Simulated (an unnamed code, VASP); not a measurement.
# One calculation of Ti12B24F, two programs

INCAR

```
ALGO = Normal ; EDIFF = 1E-6
ENCUT = 520 ; GGA = PE
ISIF = 2 ; ISMEAR = 1
LASPH = T ; LCHARG = F
LREAL = Auto ; LWAVE = F
NBANDS = 136 ; NELM = 60
PREC = Accurate ; SIGMA = 0.1
```

KPOINTS

```
k-points
0
Gamma
  2 2 2
```

Contents of POSCAR:

```
Ti12B24F
1.0
    6.0635047200      0.0000000600      0.0000000000
   -4.5476286100      7.8767236400      0.0000000000
    0.0000000000      0.0000000000      6.4483601600
Ti B F
12 24 1
Direct
   -0.0217614900     -0.0319232600     -0.0244285500
   -0.0111317400     -0.0022762000      0.4975903000
   -0.0014999000      0.3594745300     -0.0212027500
    0.0040634500      0.3346784600      0.5007772200
   -0.0024589100      0.6651361300     -0.0022269400
   -0.0002490900      0.6677395200      0.4957269600
    0.4878269800     -0.0040640200     -0.0033669700
    0.4796674700     -0.0114832200      0.5068885600
    0.5158469900      0.3427812600     -0.0075460100
    0.5189484400      0.3452752900      0.5028123600
    0.4964176100      0.6651428500     -0.0024476400
    0.4955700400      0.6652770200      0.4947007200
    0.2015718000      0.2342113600      0.2929714400
    0.3397892000      0.1126268400      0.2647133000
    0.1611789400      0.2173020800      0.7322087200
    0.3292314600      0.1154360400      0.7469471300
    0.1653891800      0.5517077600      0.2465664900
    0.3371211900      0.4515362100      0.2578716800
    0.1698058800      0.5576561400      0.7391975300
    0.3242123800      0.4437016600      0.7415597300
    0.1675251800      0.8903096900      0.2460443100
    0.3246769900      0.7788786300      0.2463458100
    0.1650640700      0.8847145100      0.7444701300
    0.3280385600      0.7781279300      0.7470743400
    0.6644518100      0.2199736700      0.2486812500
    0.7860277300      0.0963540700      0.2725803800
    0.6636591100      0.2186479500      0.7450234300
    0.8274058000      0.1116270900      0.7412775000
    0.6700058700      0.5571830800      0.2502626000
    0.8264521500      0.4450876200      0.2466322500
    0.6629420300      0.5530211300      0.7430528600
    0.8273341400      0.4476479000      0.7470798200
    0.6651585800      0.8864008700      0.2467883300
    0.8304994800      0.7802552000      0.2475415500
    0.6637871800      0.8866999900      0.7426899200
    0.8210066200      0.7747659400      0.7341065800
    0.0528947400      0.1813904000      0.0967055900
```

Input for the unnamed code:

```yaml
crystal:
  lattice:
    - [6.06350472, 6.0e-08, 0.0]
    - [-4.54762861, 7.87672364, 0.0]
    - [0.0, 0.0, 6.44836016]
  atoms:
    - { symbol: Ti, position: [-0.02176149, -0.03192326, -0.02442855] }
    - { symbol: B, position: [0.2015718, 0.23421136, 0.29297144] }
    - { symbol: B, position: [0.3397892, 0.11262684, 0.2647133] }
    - { symbol: Ti, position: [-0.01113174, -0.0022762, 0.4975903] }
    - { symbol: B, position: [0.16117894, 0.21730208, 0.73220872] }
    - { symbol: B, position: [0.32923146, 0.11543604, 0.74694713] }
    - { symbol: Ti, position: [-0.0014999, 0.35947453, -0.02120275] }
    - { symbol: B, position: [0.16538918, 0.55170776, 0.24656649] }
    - { symbol: B, position: [0.33712119, 0.45153621, 0.25787168] }
    - { symbol: Ti, position: [0.00406345, 0.33467846, 0.50077722] }
    - { symbol: B, position: [0.16980588, 0.55765614, 0.73919753] }
    - { symbol: B, position: [0.32421238, 0.44370166, 0.74155973] }
    - { symbol: Ti, position: [-0.00245891, 0.66513613, -0.00222694] }
    - { symbol: B, position: [0.16752518, 0.89030969, 0.24604431] }
    - { symbol: B, position: [0.32467699, 0.77887863, 0.24634581] }
    - { symbol: Ti, position: [-0.00024909, 0.66773952, 0.49572696] }
    - { symbol: B, position: [0.16506407, 0.88471451, 0.74447013] }
    - { symbol: B, position: [0.32803856, 0.77812793, 0.74707434] }
    - { symbol: Ti, position: [0.48782698, -0.00406402, -0.00336697] }
    - { symbol: B, position: [0.66445181, 0.21997367, 0.24868125] }
    - { symbol: B, position: [0.78602773, 0.09635407, 0.27258038] }
    - { symbol: Ti, position: [0.47966747, -0.01148322, 0.50688856] }
    - { symbol: B, position: [0.66365911, 0.21864795, 0.74502343] }
    - { symbol: B, position: [0.8274058, 0.11162709, 0.7412775] }
    - { symbol: Ti, position: [0.51584699, 0.34278126, -0.00754601] }
    - { symbol: B, position: [0.67000587, 0.55718308, 0.2502626] }
    - { symbol: B, position: [0.82645215, 0.44508762, 0.24663225] }
    - { symbol: Ti, position: [0.51894844, 0.34527529, 0.50281236] }
    - { symbol: B, position: [0.66294203, 0.55302113, 0.74305286] }
    - { symbol: B, position: [0.82733414, 0.4476479, 0.74707982] }
    - { symbol: Ti, position: [0.49641761, 0.66514285, -0.00244764] }
    - { symbol: B, position: [0.66515858, 0.88640087, 0.24678833] }
    - { symbol: B, position: [0.83049948, 0.7802552, 0.24754155] }
    - { symbol: Ti, position: [0.49557004, 0.66527702, 0.49470072] }
    - { symbol: B, position: [0.66378718, 0.88669999, 0.74268992] }
    - { symbol: B, position: [0.82100662, 0.77476594, 0.73410658] }
    - { symbol: F, position: [0.05289474, 0.1813904, 0.09670559] }
basis:
  ecutwfc: 420
  xc_grid: 2
hamiltonian:
  xc: pbe
  pseudopotentials: { kind: paw, paw: { folder: soft_1 } }
kpoints:
  mp_grid: { grid: [2, 2, 2] }
scf:
  occupations: { method: methfessel_paxton, width: 0.1 }
  max_iter: 160
output:
  forces: true
  eigenvalues: true
checkpoint:
  write: "../q0.top.mesh.run"
  compress: false
  write_wavefunctions: false
  write_every: 100000
```

Alike in both runs: task single point; functional PBE; k mesh 2 × 2 × 2; occupations methfessel-paxton of order 1, width 0.1 eV; no spin polarisation.

```csv
,VASP,unnamed code
version,VASP 6.6.1,unnamed code
potentials or method,"VASP PAW PBE potentials, release 64 (Ti_sv, B, F)",plane-wave PAW DFT
plane-wave cutoff (eV),520,420
valence electrons in the cell,223,223
```

The unnamed code gave:

```
rms of the force components (eV/Å) : 0.483
```

Q: What did VASP give for the same quantities?

A: rms of the force components (eV/Å): 0.485.

The k mesh is coarse, so the values compare programs but aren't converged.

Run times:

- unnamed code: 6.9 s of wall time on 8 threads of an Intel Xeon Platinum 8259CL (Skylake/Cascade Lake), started by `dft run input.yaml --threads 8 --pin off --max-ram 18841MiB --backend cpu --events-out ev --progress --plain --runs-dir out`.

Each time is that of a single run on a shared host, so it is rough. A run may also have computed things that aren't shown. The unnamed code was a development build. These times show the scale of the cost.
